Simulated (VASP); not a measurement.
Input of a VASP 6.6.1 run:

Contents of POSCAR:

```
Mg
1.0
   -1.7789541336      1.7789541336      1.7789541336
    1.7789541336     -1.7789541336      1.7789541336
    1.7789541336      1.7789541336     -1.7789541336
Mg
1
Direct
    0.0000000000      0.0000000000      0.0000000000
```

The input INCAR.step1:

```
SYSTEM = Mg
  ALGO = Normal
  EDIFF = 1E-5
  ENCUT = 660
  GGA = PE
  GGA_COMPAT = .FALSE.
  ISMEAR = -1
  LASPH = .TRUE.
  LCHARG = .FALSE.
  LREAL = .FALSE.
  LWAVE = .TRUE.
  NBANDS = 7
  NELM = 120
  PREC = Accurate
  SIGMA = 0.08
```

File INCAR.step2:

```
SYSTEM = Mg
  ALGO = Normal
  EDIFF = 1E-6
  ENCUT = 660
  GGA_COMPAT = .FALSE.
  ISIF = 2
  ISMEAR = -1
  ISTART = 1
  LASPH = .TRUE.
  LCHARG = .FALSE.
  LMIXTAU = .TRUE.
  LREAL = .FALSE.
  LWAVE = .FALSE.
  METAGGA = R2SCAN
  NBANDS = 7
  NELM = 120
  PREC = Accurate
  SIGMA = 0.08
```

Contents of KPOINTS:

```
k-points
0
G
  18 18 18
  0 0 0
```

Potentials or basis: VASP PAW PBE potentials, release 64 (Mg).

The run is started by

```console
$ cat potpaw_PBE.64/Mg/POTCAR > POTCAR
$ cp INCAR.step1 INCAR
$ mpirun -np 1 vasp_std > vasp.out
$ cp INCAR.step2 INCAR
$ mpirun -np 1 vasp_std > vasp.out
```

Estimate the pressure.

-0.3 GPa.

Predict the band gap on the k mesh.

zero (bands 1 and 2 overlap by 5.02 eV).

Caveat: the PAW data sets were made with another functional, which shifts forces and pressure a little.

The r2SCAN single point behind this took 3.1 min of wall time on one MPI rank of Intel Xeon 8481C. The host was shared, so the time is rough.
